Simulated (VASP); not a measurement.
## TiTe2: single point with PBE

The system is TiTe2.

```
Ti Te
1.0
     3.76240    0.00000    0.00000
    -1.88120    3.25833    0.00000
     0.00000    0.00000    6.54854
Ti Te
1 2
Direct
  0.00000 0.00000 0.00000
  0.33333 0.66667 0.26227
  0.66667 0.33333 0.73773
```

* Program: VASP 6.6.1
* Task: single point
* Functional: PBE
* Potentials or basis: VASP PAW PBE potentials, release 64 (Ti_sv, Te)
* Cutoff: 500 eV
* k mesh: 8 × 8 × 4
* Occupations: gaussian, width 0.05 eV
* Spin: no spin polarisation
* Dipole correction: no
* Further INCAR settings: ALGO = Normal; EDIFF = 1e-06; NBANDS = 19

```json
{"Pressure": "0.9 GPa", "Largest force": "0.008 eV/Å", "Band gap on the k mesh": "zero (bands 12 and 13 overlap by 0.69 eV)"}
```

Forces in eV/Å, atoms in the order of the input:
```
Ti   0.000  0.000  0.000
Te   0.000  0.000  0.008
Te   0.000  0.000 -0.008
```

Levels at points of the mesh, in eV from the Fermi level:
| k point | band 10 | band 11 | band 12 | band 13 | band 14 | band 15 |
| --- | --- | --- | --- | --- | --- | --- |
| (0.00, 0.00, 0.00) | 0.34 | 0.43 | 0.43 | 0.51 | 1.14 | 1.14 |
| (0.50, 0.00, 0.00) | -2.38 | -1.72 | -1.06 | 0.03 | 1.19 | 1.53 |
| (0.00, 0.00, 0.50) | -1.55 | 0.42 | 0.42 | 0.84 | 0.84 | 1.02 |
| (0.50, 0.00, 0.50) | -1.98 | -1.00 | -0.56 | -0.27 | 1.19 | 1.51 |

Wall time 56 s on 1 thread of Intel Xeon 8481C (shared host), peak memory 0.21 GiB.

Caveat: spin-orbit coupling is left out, which moves the levels of the heavy elements; this functional lacks dispersion, which binds layers or chains, so the pressure and a relaxed spacing across them are unreliable.
